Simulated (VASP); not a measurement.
# Fe8CO13 in VASP: single point with PBE

Aim: the single point of Fe8CO13 with PBE.

Everything below comes from runs of VASP 6.6.1. Logs are shortened: lines on timing, memory, paths and dates and some standing lists are left out, and cuts for length are marked.

## 1. The cell of the first run

The cell holds a slab with vacuum, 22 atoms: a = 5.038 Å, b = 5.038 Å, c = 25.576 Å, α = 90.00°, β = 90.00°, γ = 120.00°.

## 2. Single point, PBE, collinear spin, antiferromagnetic start

INCAR reads:

```
PREC = Accurate
ENCUT = 520
EDIFF = 1E-6
ISMEAR = 0
SIGMA = 0.02
LREAL = Auto
LASPH = True
NELM = 150
ALGO = Normal
ISIF = 2
LWAVE = False
LCHARG = False
ISPIN = 2
MAGMOM = 4.2 -4.2 -4.2 4.2 4.2 -4.2 -4.2 4.2 0 0 0 0 0 0 0 0 0 0 0 0 0 0
LORBIT = 11
LMAXMIX = 4
LDIPOL = True
IDIPOL = 3
DIPOL = 0.5 0.5 0.523
GGA = PE
NBANDS = 94
```

KPOINTS reads:

```
regular mesh
0
Gamma
  4 4 1
```

POSCAR reads:

```
Fe8CO13
1.0
    5.0380000000      0.0000000000      0.0000000000
   -2.5190000000      4.3630359843      0.0000000000
    0.0000000000      0.0000000000     25.5762834667
Fe O C
8 13 1
Direct
    0.6666666667      0.3333333333      0.3323391380
    0.3333333333      0.6666666667      0.3984270615
    0.0000000000      0.0000000000      0.4220837381
    0.6666666667      0.3333333333      0.4874248018
    0.3333333333      0.6666666667      0.5125367284
    0.0000000000      0.0000000000      0.5813464889
    0.6666666667      0.3333333333      0.6003599742
    0.3333333333      0.6666666667      0.6552409505
    0.3059000000      0.0000000000      0.3653830998
    0.6941000000      0.6941000000      0.3653830998
    0.0000000000      0.3059000000      0.3653830998
    0.6434175114      0.9753572229      0.4553177962
    0.3319397115      0.3565824886      0.4553177962
    0.0246427771      0.6680602885      0.4553177962
    0.9772003280      0.3304612867      0.5450979581
    0.6695387133      0.6467390413      0.5450979581
    0.3532609587      0.0227996720      0.5450979581
   -0.0027270195      0.6765900731      0.6335024435
    0.3234099269      0.3206829074      0.6335024435
    0.6793170926      0.0027270195      0.6335024435
    0.3333333333      0.6666666667      0.7784347073
    0.3333333333      0.6666666667      0.7337798670
```

Potentials or basis: VASP PAW PBE potentials, release 64 (Fe, O, C).

Launch:

```console
cat potpaw_PBE.64/Fe/POTCAR potpaw_PBE.64/O/POTCAR potpaw_PBE.64/C/POTCAR > POTCAR
mpirun -np 1 vasp_std > vasp.out
```

OUTCAR:

```text
PREC = Accurate
   ENCUT = 520
   EDIFF = 1E-6
   ISMEAR = 0
   LREAL = Auto
   LASPH = True
   NELM = 150
   ISIF = 2
   ISPIN = 2
   LORBIT = 11
   GGA = PE

 ion  position               nearest neighbor table
   1  0.667  0.333  0.332-  11 1.95   9 1.95  10 1.95
   2  0.333  0.667  0.398-   9 1.95  11 1.95  10 1.95  14 2.13  12 2.13  13 2.13   5 2.92   3 2.97
                             3 2.97   3 2.97
   3  0.000  0.000  0.422-  12 1.93  14 1.93  13 1.93   9 2.12  11 2.12  10 2.12   2 2.97   2 2.97
                             2 2.97
   4  0.667  0.333  0.487-  12 1.93  14 1.93  13 1.93  15 2.16  17 2.16  16 2.16   7 2.89   5 2.98
                             5 2.98   5 2.98
   5  0.333  0.667  0.513-  17 1.93  15 1.93  16 1.93  14 2.14  12 2.14  13 2.14   2 2.92   4 2.98
                             4 2.98   4 2.98
   6  0.000  0.000  0.581-  17 1.96  15 1.96  16 1.96  20 2.10  19 2.10  18 2.10   7 2.95   7 2.95
                             7 2.95
   7  0.667  0.333  0.600-  20 1.90  18 1.90  19 1.90  15 2.11  17 2.11  16 2.11   4 2.89   6 2.95
                             6 2.95   6 2.95
   8  0.333  0.667  0.655-  18 1.81  20 1.81  19 1.81  22 2.01
   9  0.306  0.000  0.365-   2 1.95   1 1.95   3 2.12
  10  0.694  0.694  0.365-   2 1.95   1 1.95   3 2.12
  11  0.000  0.306  0.365-   2 1.95   1 1.95   3 2.12
  12  0.643  0.975  0.455-   4 1.93   3 1.93   2 2.13   5 2.14
  13  0.332  0.357  0.455-   4 1.93   3 1.93   2 2.13   5 2.14
  14  0.025  0.668  0.455-   4 1.93   3 1.93   2 2.13   5 2.14
  15  0.977  0.330  0.545-   5 1.93   6 1.96   7 2.11   4 2.16
  16  0.670  0.647  0.545-   5 1.93   6 1.96   7 2.11   4 2.16
  17  0.353  0.023  0.545-   5 1.93   6 1.96   7 2.11   4 2.16
  18  0.997  0.677  0.634-   8 1.81   7 1.90   6 2.10
  19  0.323  0.321  0.634-   8 1.81   7 1.90   6 2.10
  20  0.679  0.003  0.634-   8 1.81   7 1.90   6 2.10
  21  0.333  0.667  0.778-  22 1.14
  22  0.333  0.667  0.734-  21 1.14   8 2.01

  LATTYP: Found a hexagonal cell.
 ALAT       =     5.0380000000
 C/A-ratio  =     5.0766739712

  Lattice vectors:

 A1 = (   5.0380000000,   0.0000000000,   0.0000000000)
 A2 = (  -2.5190000000,   4.3630359843,   0.0000000000)
 A3 = (   0.0000000000,   0.0000000000,  25.5762834667)

Analysis of symmetry for initial positions (statically):
=====================================================================
 Subroutine PRICEL returns:
 Original cell was already a primitive cell.

 Routine SETGRP: Setting up the symmetry group for a
 hexagonal supercell.

 Subroutine GETGRP returns: Found  3 space group operations
 (whereof  3 operations were pure point group operations)
 out of a pool of 24 trial point group operations.

The static configuration has the point symmetry C_3 .

Analysis of symmetry for dynamics (positions and initial velocities):
=====================================================================
 Subroutine PRICEL returns:
 Original cell was already a primitive cell.

 Routine SETGRP: Setting up the symmetry group for a
 hexagonal supercell.

 Subroutine GETGRP returns: Found  3 space group operations
 (whereof  3 operations were pure point group operations)
 out of a pool of 24 trial point group operations.

The dynamic configuration has the point symmetry C_3 .

Analysis of structural, dynamic, and magnetic symmetry:
=====================================================================
 Subroutine PRICEL returns:
 Original cell was already a primitive cell.

 Routine SETGRP: Setting up the symmetry group for a
 hexagonal supercell.

 Subroutine GETGRP returns: Found  3 space group operations
 (whereof  3 operations were pure point group operations)
 out of a pool of 24 trial point group operations.

The overall configuration has the point symmetry C_3 .

 Subroutine INISYM returns: Found  3 space group operations
 (whereof  3 operations are pure point group operations),
 and found     1 'primitive' translations

----------------------------------------------------------------------------------------

                                     Primitive cell

  volume of cell :     562.1917

  direct lattice vectors                    reciprocal lattice vectors
     5.038000000  0.000000000  0.000000000     0.198491465  0.114599101  0.000000000
    -2.519000000  4.363035984  0.000000000     0.000000000  0.229198201  0.000000000
     0.000000000  0.000000000 25.576283467     0.000000000  0.000000000  0.039098722

  length of vectors
     5.038000000  5.038000000 25.576283467     0.229198201  0.229198201  0.039098722

  position of ions in fractional coordinates (direct lattice)
[... 75 lines left out ...]
            Coordinates               Weight
  0.000000  0.000000  0.000000      1.000000
  0.250000  0.000000  0.000000      6.000000
  0.500000  0.000000  0.000000      3.000000
  0.250000  0.250000  0.000000      6.000000
   k-points           NKPTS =      4   k-points in BZ     NKDIM =      4   number of bands    NBANDS=     94
   number of dos      NEDOS =    301   number of ions     NIONS =     22
   total plane-waves  NPLWV = 307200
   dimension x,y,z NGX =    40 NGY =   40 NGZ =  192
   dimension x,y,z NGXF=    80 NGYF=   80 NGZF=  384
   ions per type =               8  13   1
   NGX,Y,Z   is equivalent  to a cutoff of  13.20, 13.20, 12.48 a.u.
   NGXF,Y,Z  is equivalent  to a cutoff of  26.40, 26.40, 24.96 a.u.
 SYSTEM =  unknown system
   PREC   = accura    normal or accurate (medium, high low for compatibility)
   ISTART =      0    job   : 0-new  1-cont  2-samecut
   ICHARG =      2    charge: 1-file 2-atom 10-const
   ISPIN  =      2    spin polarized calculation?
   LNONCOLLINEAR =      F non collinear calculations
   LSORBIT =      F    spin-orbit coupling
   LASPH  =      T    aspherical Exc in radial PAW
   ENCUT  =  520.0 eV  38.22 Ry    6.18 a.u.   9.37  9.37 47.55*2*pi/ulx,y,z
   NELM   =    150;   NELMIN=  2; NELMDL= -5     # of ELM steps
   EDIFF  = 0.1E-05   stopping-criterion for ELM
   LREAL  =      T    real-space projection
   EDIFFG = 0.1E-04   stopping-criterion for IOM
   NSW    =      0    number of steps for IOM
   IBRION =     -1    ionic relax: 0-MD 1-quasi-New 2-CG
   NFREE  =      0    steps in history (QN), initial steepest desc. (CG)
   ISIF   =      2    stress and relaxation
   ISYM   =      2    0-nonsym 1-usesym 2-fastsym
   POTIM  = 0.5000    time-step for ionic-motion
   TEBEG  =    0.0;   TEEND  =   0.0 temperature during run
   PSTRESS=    0.0 pullay stress
   NELECT =     146.0000    total number of electrons
   NUPDOWN=      -1.0000    fix difference up-down
   EMIN   =  10.00;   EMAX   =-10.00  energy-range for DOS
   EFERMI =   0.00;   METHOD = LEGACY
   ISMEAR =     0;   SIGMA  =   0.02  broadening in eV -4-tet -1-fermi 0-gaus
   EFERMI_NEDOS =   21; number of points for ismear=-14 and -15
   IALGO  =     38    algorithm
   IMIX   =      4    mixing-type and parameters
     AMIX     =   0.40;   BMIX     =  1.00
     AMIX_MAG =   1.60;   BMIX_MAG =  1.00
  volume/ion in A,a.u.               =      25.55       172.45
  Fermi-wavevector in a.u.,A,eV,Ry     =   1.044474  1.973770 14.842950  1.090926
  Thomas-Fermi vector in A             =   2.179228
   LORBIT       =     11    0 simple, 1 ext, 2 COOP (PROOUT), +10 PAW based schemes
   GGA     = PE    functional components
   LHFCALC =     F    Hartree Fock is set to
   AEXX    =    0.0000 exact exchange contribution
   IVDW    =     0    specifies the selected vdW correction
   LEPSILON=     F    determine dielectric tensor
   LRPA    =     F    only Hartree local field effects (RPA)
 spin polarized calculation
 Gauss-broadening in eV      SIGMA  =   0.02
  energy-cutoff  :      520.00
  volume of cell :      562.19
 maximum number of plane-waves:     15203
 NGX is ok and might be reduce to    40
   NGX = 19   NGY = 19   NGZ = 95

 number of electron     145.9999995 magnetization       0.0326588

 dipolmoment           0.000000      0.000000     -0.209024 electrons x Angstroem

 number of electron     145.9999994 magnetization      -6.1185687

 dipolmoment           0.000000      0.000000      0.223784 electrons x Angstroem

 Free energy of the ion-electron system (eV)
  ---------------------------------------------------
  ext. energy  EPLUGINS =         0.00000000
  ---------------------------------------------------
  free energy    TOTEN  =      -162.06663897 eV

  energy without entropy =     -162.06560180  energy(sigma->0) =     -162.06612038

 E-fermi :  -0.8765     XC(G=0):  -5.2904

 val. band max:       -0.8832973540   @ k =   0.5000   0.0000   0.0000
 cond. band min:      -0.7898281366   @ k =   0.2500   0.0000   0.0000
 fundamental gap:      0.0934692173
 Fermi energy:        -0.8765277716

 spin component 1

 k-point     1 :       0.0000    0.0000    0.0000
  band No.  band energies     occupation
      1     -25.4528      1.00000
      2     -20.3655      1.00000
      3     -19.8222      1.00000
      4     -19.1851      1.00000
      5     -19.0038      1.00000
      6     -19.0038      1.00000
[... 341 lines left out ...]
     84       0.5295      0.00000
     85       0.6368      0.00000
 Fermi energy:        -0.8765277716

 spin component 2

 k-point     1 :       0.0000    0.0000    0.0000
  band No.  band energies     occupation
      1     -25.4814      1.00000
      2     -20.3987      1.00000
      3     -19.9691      1.00000
      4     -19.3495      1.00000
      5     -19.1082      1.00000
      6     -19.1082      1.00000
[... 341 lines left out ...]
     84      -0.0338      0.00000
     85       0.0654      0.00000
 [bands above 85 left out]

------------------------ aborting loop because EDIFF is reached ----------------------------------------

 vacuum level on the upper side and lower side of the slab       (xc-potential included)         0.906        -0.888

  FORCE on cell =-STRESS in cart. coord.  units (eV):
  Direction    XX          YY          ZZ          XY          YZ          ZX
  --------------------------------------------------------------------------------------
  -------------------------------------------------------------------------------------
  Total       -6.8421836     -6.8421836     -6.9250352     -0.0000009      0.0000000      0.0000000
  in kB      -19.4993849    -19.4993849    -19.7355018     -0.0000026      0.0000000      0.0000000
  external PRESSURE =     -19.5780905 kB  Pullay stress =       0.0000000 kB

 VOLUME and BASIS-vectors are now :
 -----------------------------------------------------------------------------
  energy-cutoff  :      520.00
  volume of cell :      562.19
      direct lattice vectors                 reciprocal lattice vectors
     5.038000000  0.000000000  0.000000000     0.198491465  0.114599101  0.000000000
    -2.519000000  4.363035984  0.000000000     0.000000000  0.229198201  0.000000000
     0.000000000  0.000000000 25.576283467     0.000000000  0.000000000  0.039098722

 POSITION                                       TOTAL-FORCE (eV/Angst)
 -----------------------------------------------------------------------------------
      2.51900      1.45435      8.50000         0.000000      0.000000      3.888030
     -0.00000      2.90869     10.19028         0.000000      0.000000     -0.774503
      0.00000      0.00000     10.79533         0.000000      0.000000     -1.114040
      2.51900      1.45435     12.46651         0.000000      0.000000      0.025148
     -0.00000      2.90869     13.10878         0.000000     -0.000000     -0.171150
      0.00000      0.00000     14.86868         0.000000      0.000000     -0.002253
[... 14 lines left out ...]
     -0.00000      2.90869     19.90947         0.000000     -0.000000      1.139027
     -0.00000      2.90869     18.76736         0.000000      0.000000     -1.525828
 -----------------------------------------------------------------------------------
    total drift:                               -0.000004     -0.000006     -0.031872

  FREE ENERGIE OF THE ION-ELECTRON SYSTEM (eV)
  ---------------------------------------------------
  free  energy   TOTEN  =      -162.0666389703 eV

  energy  without entropy=     -162.0656017962  energy(sigma->0) =     -162.06612038

 vacuum level on the upper side and lower side of the slab         4.065         2.237

 total charge

# of ion       s       p       d       tot
------------------------------------------
    1        0.335   0.350   6.029   6.714
    2        0.369   0.519   5.926   6.814
    3        0.365   0.522   5.938   6.825
    4        0.362   0.511   5.970   6.842
    5        0.364   0.517   5.967   6.848
    6        0.360   0.506   5.940   6.805
[... 14 lines left out ...]
   21        1.623   3.539   0.000   5.162
   22        0.999   1.530   0.000   2.529
--------------------------------------------------
tot         24.479  49.948  48.037 122.464

 magnetization (x)

# of ion       s       p       d       tot
------------------------------------------
    1        0.016   0.045   3.381   3.443
    2       -0.011  -0.017  -3.550  -3.578
    3       -0.009  -0.013  -3.517  -3.538
    4        0.009   0.013   3.509   3.531
    5        0.009   0.014   3.501   3.524
    6       -0.014  -0.019  -3.561  -3.595
[... 14 lines left out ...]
   21       -0.002  -0.008   0.000  -0.009
   22       -0.014  -0.005   0.000  -0.019
--------------------------------------------------
tot         -0.104  -0.551  -5.262  -5.916
```

Wall time 31 min (1 thread of Intel Xeon 6975P-C (Granite Rapids), shared host); peak memory 1 GiB.

What came out:

```
Free energy                                           : -162.0666 eV
Largest force                                         : 3.888 eV/Å
Net moment                                            : -6.12 μB per cell
Site moments                                          : Fe +3.44, -3.58, -3.54, +3.53, +3.52, -3.60, -2.20, -2.96; O +0.01, +0.03, -0.21, -0.01 (each value once); C -0.02 μB
Valence electrons inside the program's atomic spheres : Fe 6.71, 6.81, 6.83, 6.84, 6.85, 6.80, 7.03, 7.28; O 4.93, 4.99, 4.98, 4.97, 5.16 (each value once); C 2.53
```

Forces on the atoms (eV/Å):
```
Fe   0.000  0.000  3.888
Fe   0.000  0.000 -0.775
Fe   0.000  0.000 -1.114
Fe   0.000  0.000  0.025
Fe   0.000  0.000 -0.171
Fe   0.000  0.000 -0.002
Fe   0.000  0.000 -0.652
Fe   0.000  0.000  0.772
O    1.415  0.560 -0.688
O   -0.223 -1.506 -0.688
O   -1.193  0.946 -0.688
O   -0.011 -0.037  0.040
O   -0.027  0.028  0.040
O    0.038  0.009  0.040
O   -0.347 -0.104  0.416
O    0.263 -0.249  0.416
O    0.084  0.352  0.416
O   -0.884 -0.846 -0.296
O    1.174 -0.343 -0.296
O   -0.290  1.188 -0.296
O    0.000  0.000  1.139
C    0.000  0.000 -1.526
```

Levels at points of the mesh, in eV from the Fermi level:
Spin up:
```tsv
k point	band 66	band 67	band 68	band 69	band 70	band 71	band 72	band 73	band 74	band 75
(0.00, 0.00, 0.00)	-0.85	-0.63	-0.63	-0.12	-0.12	0.32	0.46	0.53	0.53	0.64
(0.50, 0.00, 0.00)	-0.92	-0.71	-0.48	-0.16	-0.01	0.11	0.36	0.49	0.51	0.61
```
Spin down:
| k point | band 72 | band 73 | band 74 | band 75 | band 76 | band 77 | band 78 | band 79 | band 80 | band 81 |
| --- | --- | --- | --- | --- | --- | --- | --- | --- | --- | --- |
| (0.00, 0.00, 0.00) | -0.63 | -0.46 | -0.46 | -0.31 | -0.31 | -0.02 | 0.52 | 0.52 | 0.60 | 0.60 |
| (0.50, 0.00, 0.00) | -0.58 | -0.54 | -0.26 | -0.16 | -0.08 | 0.16 | 0.21 | 0.24 | 0.52 | 0.60 |

Caveat: the k points lie up to 0.36 Å⁻¹ apart; semilocal functionals often make such compounds metallic where correlation or magnetic order opens a gap, which also shifts bond lengths. With open d or f shells a metallic result of PBE can be an artefact of self-interaction; +U or a hybrid may open a gap.
